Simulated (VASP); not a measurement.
# NaTi2N3 in VASP: further runs

The runs below take NaTi2N3 through single point, relaxation of cell and atoms, with PBEsol.

All numbers are computed with VASP 6.6.1; they aren't measurements. Logs are shortened: lines on timing, memory, paths and dates and some standing lists are left out, and cuts for length are marked.

## Step 1: The cell of the first run

The typed cell holds 6 atoms: a = 3.009 Å, b = 3.009 Å, c = 7.997 Å, α = 90.00°, β = 90.00°, γ = 120.00°.

## Step 2: Single point, PBEsol

File INCAR:

```
SYSTEM = NaTi2N3
  PREC = Accurate
  ENCUT = 520
  EDIFF = 1E-7
  ISMEAR = -1
  SIGMA = 0.05
  LREAL = .False.
  LASPH = .True.
  NELM = 60
  ALGO = Normal
  ISIF = 2
  LWAVE = .False.
  LCHARG = .False.
  GGA = PS
  NBANDS = 32
```

File KPOINTS:

```
regular mesh
0
Gamma
  6 6 2
  0 0 0
```

File POSCAR:

```
NaTi2N3
1.0
    3.0087038576     -0.0000038692      0.0000529983
   -1.5043552911      2.6055865895     -0.0000424030
    0.0001670037     -0.0000576486      7.9974876107
Na Ti N
1 2 3
Direct
   -0.0157760805     -0.0161869624      0.0021278229
    0.3176363263      0.6504759844      0.6659685855
    0.6509580760      0.3171826078      0.3382843899
    0.3175605081      0.6504797539      0.2209144981
    0.6508716406      0.3171360348      0.7833369444
   -0.0158398947     -0.0162054722      0.5021257100
```

Potentials or basis: VASP PAW PBE potentials, release 64 (Na_pv, Ti_sv, N).

Started as:

```console
cat potpaw_PBE.64/Na_pv/POTCAR potpaw_PBE.64/Ti_sv/POTCAR potpaw_PBE.64/N/POTCAR > POTCAR
mpirun -np 1 vasp_std > vasp.out
```

OUTCAR:

```text
SYSTEM = NaTi2N3
   PREC = Accurate
   ENCUT = 520
   EDIFF = 1E-7
   ISMEAR = -1
   LREAL = .False.
   LASPH = .True.
   NELM = 60
   ISIF = 2
   GGA = PS

 ion  position               nearest neighbor table
   1  0.984  0.984  0.002-
   2  0.318  0.650  0.666-   5 1.97   5 1.97   5 1.97   6 2.18   6 2.18   6 2.18
   3  0.651  0.317  0.338-   4 1.97   4 1.97   4 1.97   6 2.18   6 2.18   6 2.18
   4  0.318  0.650  0.221-   3 1.97   3 1.97   3 1.97
   5  0.651  0.317  0.783-   2 1.97   2 1.97   2 1.97
   6  0.984  0.984  0.502-   2 2.18   3 2.18   3 2.18   2 2.18   3 2.18   2 2.18

  LATTYP: Found a base centered monoclinic cell.
 ALAT       =     5.2112191018
 B/A-ratio  =     0.5773457327
 C/A-ratio  =     1.5346673123
 COS(beta)  =    -0.0000399955

  Lattice vectors:

 A1 = (  -1.5043552911,   2.6055865895,  -0.0000424030)
 A2 = (  -3.0087038576,   0.0000038692,  -0.0000529983)
 A3 = (   0.0001670037,  -0.0000576486,   7.9974876107)

Analysis of symmetry for initial positions (statically):
=====================================================================
 Subroutine PRICEL returns:
 Original cell was already a primitive cell.

 Routine SETGRP: Setting up the symmetry group for a
 base centered monoclinic supercell.

 Subroutine GETGRP returns: Found  1 space group operations
 (whereof  1 operations were pure point group operations)
 out of a pool of  4 trial point group operations.

The static configuration has the point symmetry C_1 .

Analysis of symmetry for dynamics (positions and initial velocities):
=====================================================================
 Subroutine PRICEL returns:
 Original cell was already a primitive cell.

 Routine SETGRP: Setting up the symmetry group for a
 base centered monoclinic supercell.

 Subroutine GETGRP returns: Found  1 space group operations
 (whereof  1 operations were pure point group operations)
 out of a pool of  4 trial point group operations.

The dynamic configuration has the point symmetry C_1 .

 Subroutine INISYM returns: Found  1 space group operations
 (whereof  1 operations are pure point group operations),
 and found     1 'primitive' translations

----------------------------------------------------------------------------------------

                                     Primitive cell

  volume of cell :      62.6958

  direct lattice vectors                    reciprocal lattice vectors
     3.008703858 -0.000003869  0.000052998     0.332369283  0.191895940 -0.000005557
    -1.504355291  2.605586590 -0.000042403     0.000000494  0.383791023  0.000002766
     0.000167004 -0.000057649  7.997487611    -0.000002203  0.000000763  0.125039268

  length of vectors
     3.008703858  3.008681824  7.997487613     0.383788212  0.383791023  0.125039268

  position of ions in fractional coordinates (direct lattice)
     0.984223920  0.983813038  0.002127823
     0.317636326  0.650475984  0.665968586
     0.650958076  0.317182608  0.338284390
     0.317560508  0.650479754  0.220914498
     0.650871641  0.317136035  0.783336944
     0.984160105  0.983794528  0.502125710

  ion indices of the primitive-cell ions
   primitive index   ion index
                 1           1
                 2           2
                 3           3
                 4           4
                 5           5
                 6           6

----------------------------------------------------------------------------------------

 KPOINTS: regular mesh

Automatic generation of k-mesh.
 Grid dimensions read from file:
 generate k-points for:    6    6    2

 Generating k-lattice:

  Cartesian coordinates                     Fractional coordinates (reciprocal lattice)
     0.055394880  0.031982657 -0.000000926     0.166666667 -0.000000000  0.000000000
     0.000000082  0.063965170  0.000000461    -0.000000000  0.166666667  0.000000000
    -0.000001101  0.000000382  0.062519634     0.000000000 -0.000000000  0.500000000

  Length of vectors
     0.063964702  0.063965170  0.062519634

  Shift w.r.t. Gamma in fractional coordinates (k-lattice)
     0.000000000  0.000000000  0.000000000

 Subroutine IBZKPT returns following result:
 ===========================================

 Found     40 irreducible k-points:

 Following reciprocal coordinates:
            Coordinates               Weight
  0.000000  0.000000  0.000000      1.000000
  0.166667  0.000000 -0.000000      2.000000
  0.333333  0.000000 -0.000000      2.000000
  0.500000  0.000000 -0.000000      1.000000
  0.000000  0.166667  0.000000      2.000000
  0.166667  0.166667  0.000000      2.000000
[... 16 lines left out ...]
  0.333333  0.000000  0.500000      2.000000
  0.500000  0.000000  0.500000      1.000000
 [... further k-points ...]
   k-points           NKPTS =     40   k-points in BZ     NKDIM =     40   number of bands    NBANDS=     32
   number of dos      NEDOS =    301   number of ions     NIONS =      6
   total plane-waves  NPLWV =  34560
   dimension x,y,z NGX =    24 NGY =   24 NGZ =   60
   dimension x,y,z NGXF=    48 NGYF=   48 NGZF=  120
   ions per type =               1   2   3
   NGX,Y,Z   is equivalent  to a cutoff of  13.26, 13.26, 12.47 a.u.
   NGXF,Y,Z  is equivalent  to a cutoff of  26.52, 26.52, 24.94 a.u.
 SYSTEM =  NaTi2N3
   PREC   = accura    normal or accurate (medium, high low for compatibility)
   ISTART =      0    job   : 0-new  1-cont  2-samecut
   ICHARG =      2    charge: 1-file 2-atom 10-const
   ISPIN  =      1    spin polarized calculation?
   LNONCOLLINEAR =      F non collinear calculations
   LSORBIT =      F    spin-orbit coupling
   LASPH  =      T    aspherical Exc in radial PAW
   ENCUT  =  520.0 eV  38.22 Ry    6.18 a.u.   5.59  5.59 14.87*2*pi/ulx,y,z
   NELM   =     60;   NELMIN=  2; NELMDL= -5     # of ELM steps
   EDIFF  = 0.1E-06   stopping-criterion for ELM
   LREAL  =      F    real-space projection
   EDIFFG = 0.1E-05   stopping-criterion for IOM
   NSW    =      0    number of steps for IOM
   IBRION =     -1    ionic relax: 0-MD 1-quasi-New 2-CG
   NFREE  =      0    steps in history (QN), initial steepest desc. (CG)
   ISIF   =      2    stress and relaxation
   ISYM   =      2    0-nonsym 1-usesym 2-fastsym
   POTIM  = 0.5000    time-step for ionic-motion
   TEBEG  =    0.0;   TEEND  =   0.0 temperature during run
   PSTRESS=    0.0 pullay stress
   NELECT =      46.0000    total number of electrons
   NUPDOWN=      -1.0000    fix difference up-down
   EMIN   =  10.00;   EMAX   =-10.00  energy-range for DOS
   EFERMI =   0.00;   METHOD = LEGACY
   ISMEAR =    -1;   SIGMA  =   0.05  broadening in eV -4-tet -1-fermi 0-gaus
   EFERMI_NEDOS =   21; number of points for ismear=-14 and -15
   IALGO  =     38    algorithm
   IMIX   =      4    mixing-type and parameters
     AMIX     =   0.40;   BMIX     =  1.00
     AMIX_MAG =   1.60;   BMIX_MAG =  1.00
  volume/ion in A,a.u.               =      10.45        70.52
  Fermi-wavevector in a.u.,A,eV,Ry     =   1.476550  2.790274 29.663404  2.180199
  Thomas-Fermi vector in A             =   2.591063
   LORBIT       =      0    0 simple, 1 ext, 2 COOP (PROOUT), +10 PAW based schemes
   GGA     = PS    functional components
   LHFCALC =     F    Hartree Fock is set to
   AEXX    =    0.0000 exact exchange contribution
   IVDW    =     0    specifies the selected vdW correction
   LEPSILON=     F    determine dielectric tensor
   LRPA    =     F    only Hartree local field effects (RPA)
 non-spin polarized calculation
  energy-cutoff  :      520.00
  volume of cell :       62.70
 maximum number of plane-waves:      1704
 NGX is ok and might be reduce to    24

 number of electron      46.0000004 magnetization

 Free energy of the ion-electron system (eV)
  ---------------------------------------------------
  ext. energy  EPLUGINS =         0.00000000
  ---------------------------------------------------
  free energy    TOTEN  =       -52.18053584 eV

  energy without entropy =      -52.18053284  energy(sigma->0) =      -52.18053434

 E-fermi :   7.3149     XC(G=0): -11.8894

 val. band max:        6.7900935863   @ k =   0.0000   0.0000   0.0000
 cond. band min:       7.8352957097   @ k =   0.5000   0.5000   0.0000
 fundamental gap:      1.0452021234
 Fermi energy:         7.3148905711

 k-point     1 :       0.0000    0.0000    0.0000
  band No.  band energies     occupation
      1     -49.8542      2.00000
      2     -49.8268      2.00000
      3     -26.3690      2.00000
      4     -26.1531      2.00000
      5     -25.9832      2.00000
      6     -25.9832      2.00000
[... 24 lines left out ...]
     31      11.9709      0.00000
     32      12.2039      0.00000

 k-point     2 :       0.1667    0.0000   -0.0000
  band No.  band energies     occupation
      1     -49.8365      2.00000
      2     -49.8124      2.00000
      3     -26.3320      2.00000
      4     -26.1701      2.00000
      5     -26.0970      2.00000
      6     -26.0778      2.00000
[... 24 lines left out ...]
     31      11.9728      0.00000
     32      12.5049      0.00000

 k-point     3 :       0.3333    0.0000   -0.0000
  band No.  band energies     occupation
      1     -49.8000      2.00000
      2     -49.7843      2.00000
      3     -26.3833      2.00000
      4     -26.3407      2.00000
      5     -26.2355      2.00000
      6     -26.1091      2.00000
[... 24 lines left out ...]
     31      11.7946      0.00000
     32      12.5948      0.00000

 k-point     4 :       0.5000    0.0000   -0.0000
  band No.  band energies     occupation
      1     -49.7802      2.00000
      2     -49.7715      2.00000
      3     -26.5040      2.00000
      4     -26.4514      2.00000
      5     -26.1867      2.00000
      6     -26.1153      2.00000
[... 24 lines left out ...]
     31      11.5635      0.00000
     32      13.3562      0.00000

 k-point     5 :       0.0000    0.1667    0.0000
  band No.  band energies     occupation
      1     -49.8365      2.00000
      2     -49.8124      2.00000
      3     -26.3320      2.00000
      4     -26.1701      2.00000
      5     -26.0970      2.00000
      6     -26.0778      2.00000
[... 584 lines left out ...]
     31      12.0232      0.00000
     32      12.8565      0.00000

 k-point    22 :       0.1667    0.0000    0.5000
  band No.  band energies     occupation
      1     -49.8365      2.00000
      2     -49.8124      2.00000
      3     -26.3322      2.00000
      4     -26.1699      2.00000
      5     -26.0970      2.00000
      6     -26.0778      2.00000
[... 24 lines left out ...]
     31      11.9928      0.00000
     32      12.4674      0.00000

 k-point    23 :       0.3333    0.0000    0.5000
  band No.  band energies     occupation
      1     -49.8000      2.00000
      2     -49.7843      2.00000
      3     -26.3834      2.00000
      4     -26.3406      2.00000
      5     -26.2355      2.00000
      6     -26.1091      2.00000
[... 24 lines left out ...]
     31      11.7754      0.00000
     32      12.5604      0.00000

 k-point    24 :       0.5000    0.0000    0.5000
  band No.  band energies     occupation
      1     -49.7802      2.00000
      2     -49.7715      2.00000
      3     -26.5041      2.00000
      4     -26.4513      2.00000
      5     -26.1866      2.00000
      6     -26.1155      2.00000
[... 24 lines left out ...]
     31      11.5510      0.00000
     32      13.4475      0.00000

 [... further k-points ...]

------------------------ aborting loop because EDIFF is reached ----------------------------------------

  FORCE on cell =-STRESS in cart. coord.  units (eV):
  Direction    XX          YY          ZZ          XY          YZ          ZX
  --------------------------------------------------------------------------------------
  -------------------------------------------------------------------------------------
  Total        0.1545754      0.1554033      0.1482279     -0.0001568      0.0006466     -0.0009421
  in kB        3.9501437      3.9712992      3.7879333     -0.0040080      0.0165229     -0.0240748
  external PRESSURE =       3.9031254 kB  Pullay stress =       0.0000000 kB

 VOLUME and BASIS-vectors are now :
 -----------------------------------------------------------------------------
  energy-cutoff  :      520.00
  volume of cell :       62.70
      direct lattice vectors                 reciprocal lattice vectors
     3.008703858 -0.000003869  0.000052998     0.332369283  0.191895940 -0.000005557
    -1.504355291  2.605586590 -0.000042403     0.000000494  0.383791023  0.000002766
     0.000167004 -0.000057649  7.997487611    -0.000002203  0.000000763  0.125039268

 POSITION                                       TOTAL-FORCE (eV/Angst)
 -----------------------------------------------------------------------------------
      1.48123      2.56341      0.01703         0.000054      0.000008      0.000127
     -0.02276      1.69483      5.32606        -0.000552     -0.000044     -0.023391
      1.48144      0.82642      2.70545        -0.000418     -0.000337      0.023030
     -0.02307      1.69487      1.76675         0.000178     -0.000005     -0.030076
      1.48133      0.82628      6.26475         0.000288      0.000250      0.030149
      1.48115      2.56333      4.01575         0.000451      0.000128      0.000162
 -----------------------------------------------------------------------------------
    total drift:                               -0.000232     -0.000295      0.000240

  FREE ENERGIE OF THE ION-ELECTRON SYSTEM (eV)
  ---------------------------------------------------
  free  energy   TOTEN  =       -52.1805358396 eV

  energy  without entropy=      -52.1805328425  energy(sigma->0) =      -52.18053434
```

It took 3.6 min on 1 thread of Oxide Virtual Turin-like, shared host; peak memory 0.19 GiB.

What came out:

```
Free energy            : -52.1805 eV
Pressure               : 0.4 GPa
Largest force          : 0.030 eV/Å
Band gap on the k mesh : 1.05 eV (least direct gap 1.37 eV)
```

Forces on the atoms (eV/Å):
```
Na   0.000  0.000  0.000
Ti  -0.001  0.000 -0.023
Ti   0.000  0.000  0.023
N    0.000  0.000 -0.030
N    0.000  0.000  0.030
N    0.000  0.000  0.000
```

Caveat: the PAW data sets were made with another functional, which shifts forces and pressure a little. A k mesh can miss the band edges.

## Step 3: Single point, PBEsol

File INCAR:

```
PREC     = Accurate       # precision mode
ENCUT    = 520            # plane-wave cutoff, eV
EDIFF    = 1E-6           # SCF threshold, eV
ISMEAR   = -1             # smearing method
SIGMA    = 0.03           # smearing width, eV
LREAL    = F              # projectors in reciprocal space
LASPH    = T              # aspherical terms in the spheres
NELM     = 80             # most SCF steps
ALGO     = Normal         # electronic algorithm
ISIF     = 2              # what is computed and relaxed
LWAVE    = F              # write WAVECAR
LCHARG   = T              # write CHGCAR
GGA      = PS             # functional
LELF     = T              # ELF
LVHAR    = T            
NBANDS   = 32             # bands
```

File KPOINTS:

```
regular mesh
0
Gamma
  9 9 4
```

File POSCAR:

```
NaTi2N3
1.0
    3.0081322593     -0.0000000026      0.0000000000
   -1.5040661274      2.6051189558      0.0000000000
    0.0000000000      0.0000000000      8.0005978956
Na Ti N
1 2 3
Direct
    0.0000000000      0.0000000000      0.0000000000
    0.3333333333      0.6666666667      0.6638128236
    0.6666666667      0.3333333333      0.3361871764
    0.3333333333      0.6666666667      0.2188049664
    0.6666666667      0.3333333333      0.7811950336
    0.0000000000      0.0000000000      0.5000000000
```

Potentials or basis: VASP PAW PBE potentials, release 64 (Na_pv, Ti_sv, N).

Started as:

```console
cat potpaw_PBE.64/Na_pv/POTCAR potpaw_PBE.64/Ti_sv/POTCAR potpaw_PBE.64/N/POTCAR > POTCAR
mpirun -np 1 vasp_std > vasp.out
```

Run time: 2.9 min. Hardware: 1 thread of Oxide Virtual Turin-like, shared host; peak memory 0.19 GiB.

It converged, with:

```yaml
Free_energy: -52.1934 eV
Pressure: 0.4 GPa
Largest_force: 0.030 eV/Å
Band_gap_on_the_k_mesh: 1.09 eV (least direct gap 1.38 eV)
```

Forces on the atoms (eV/Å):
```
Na   0.000  0.000  0.000
Ti   0.000  0.000 -0.022
Ti   0.000  0.000  0.022
N    0.000  0.000 -0.030
N    0.000  0.000  0.030
N    0.000  0.000  0.000
```

Levels at points of the mesh, in eV from the valence-band top:
| k point | band 19 | band 20 | band 21 | band 22 | band 23 | band 24 | band 25 | band 26 | band 27 | band 28 |
| --- | --- | --- | --- | --- | --- | --- | --- | --- | --- | --- |
| (0.00, 0.00, 0.00) | -2.58 | -2.58 | -0.62 | 0.00 | 0.00 | 1.38 | 1.38 | 2.10 | 2.19 | 2.19 |
| (0.00, 0.00, 0.50) | -2.56 | -2.56 | -1.31 | -0.02 | -0.02 | 1.39 | 1.39 | 2.18 | 2.18 | 2.56 |

Caveat: the PAW data sets were made with another functional, which shifts forces and pressure a little.

(Part 1 of 2 ends here.)
